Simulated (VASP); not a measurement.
A run of VASP 6.6.1:

POSCAR

```
Te2Mo
1.0
    3.5391612747      0.0000000000      0.0000000000
   -1.7695806373      3.0650035720      0.0000000000
    0.0000000000      0.0000000000     31.0400000020
Te Mo
2 1
Direct
    0.6666666667      0.3333333333      0.2260285584
    0.6666666667      0.3333333333      0.3416260808
    0.3333333333      0.6666666667      0.2838273196
```

INCAR.step1

```
ALGO = Normal
DIPOL = 0.5 0.5 0.284
EDIFF = 1E-5
ENCUT = 440
GGA = PE
GGA_COMPAT = F
IDIPOL = 3
ISMEAR = 0
LASPH = T
LCHARG = F
LDIPOL = T
LREAL = F
LWAVE = T
NBANDS = 20
NELM = 120
NELMDL = -8
PREC = Accurate
SIGMA = 0.03
```

File INCAR.step2:

```
ALGO = Normal
BPARAM = 11.95
CPARAM = 0.0093
DIPOL = 0.5 0.5 0.284
EDIFF = 1E-6
ENCUT = 440
GGA_COMPAT = F
IDIPOL = 3
ISIF = 2
ISMEAR = 0
ISTART = 1
IVDW_NL = 2
LASPH = T
LCHARG = F
LDIPOL = T
LMIXTAU = T
LREAL = F
LUSE_VDW = T
LWAVE = F
METAGGA = R2SCAN
NBANDS = 20
NELM = 120
PREC = Accurate
SIGMA = 0.03
```

Contents of KPOINTS:

```
k-points
0
Gamma
  12 12 1
```

Potentials or basis: VASP PAW PBE potentials, release 64 (Te, Mo_sv).

Command:

```console
$ cat potpaw_PBE.64/Te/POTCAR potpaw_PBE.64/Mo_sv/POTCAR > POTCAR
$ cp INCAR.step1 INCAR
$ mpirun -np 1 vasp_std > vasp.out
$ cp INCAR.step2 INCAR
$ mpirun -np 1 vasp_std > vasp.out
```

Hardware: 1 thread of Intel Xeon 8481C, with other jobs on the host.

Task: How long does it take, and how much memory?

Result: Wall time 11 min on 1 thread of Intel Xeon 8481C, on a shared host, peak memory 0.87 GiB. Counts: k points 19.
